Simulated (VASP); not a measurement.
Input of a VASP 6.6.1 run:

The input INCAR:

```
PREC = Accurate
ENCUT = 520
EDIFF = 1E-7
ISMEAR = 0
SIGMA = 0.15
LREAL = F
LASPH = T
NELM = 60
ALGO = Normal
ISIF = 2
LWAVE = F
LCHARG = T
GGA = PE
LELF = T
LVHAR = T
NBANDS = 16
```

The input KPOINTS:

```
regular mesh
0
Gamma
  12 12 12
```

File POSCAR:

```
InSb
1.0
    0.0000000000      3.3686640000      2.9799720000
    3.3686640000      0.0000000000      2.9799720000
    3.3686640000      3.3686640000      0.0000000000
In Sb
1 1
Direct
    0.0000000000      0.0000000000      0.0000000000
    0.7500000000      0.7500000000      0.7500000000
```

Potentials or basis: VASP PAW PBE potentials, release 64 (In_d, Sb).

Run with:

```bash
$ cat potpaw_PBE.64/In_d/POTCAR potpaw_PBE.64/Sb/POTCAR > POTCAR
$ mpirun -np 1 vasp_std > vasp.out
```

**Question.** Predict the band gap on the k mesh.

**Answer.** 0.26 eV (least direct gap 0.51 eV).

**Question.** Estimate the pressure.

**Answer.** 3.1 GPa.

Stress tensor (GPa, compression positive):
```
2.35 0.00 0.00
0.00 2.35 0.00
0.00 0.00 4.68
```

Caveat: the cell differs from its parent crystal (strain +0.040 along x and y, -0.080 along z); the cell stands under pressure; semilocal functionals underestimate gaps, and a narrow one can read as zero; spin-orbit coupling is left out, which moves the levels of the heavy elements. A k mesh can miss the band edges.

Timing: the PBE single point behind this (2 atoms in its input) took 2.2 min (wall time) on one MPI rank of Intel Xeon Platinum 8259CL (Skylake/Cascade Lake). The host was shared with other jobs.
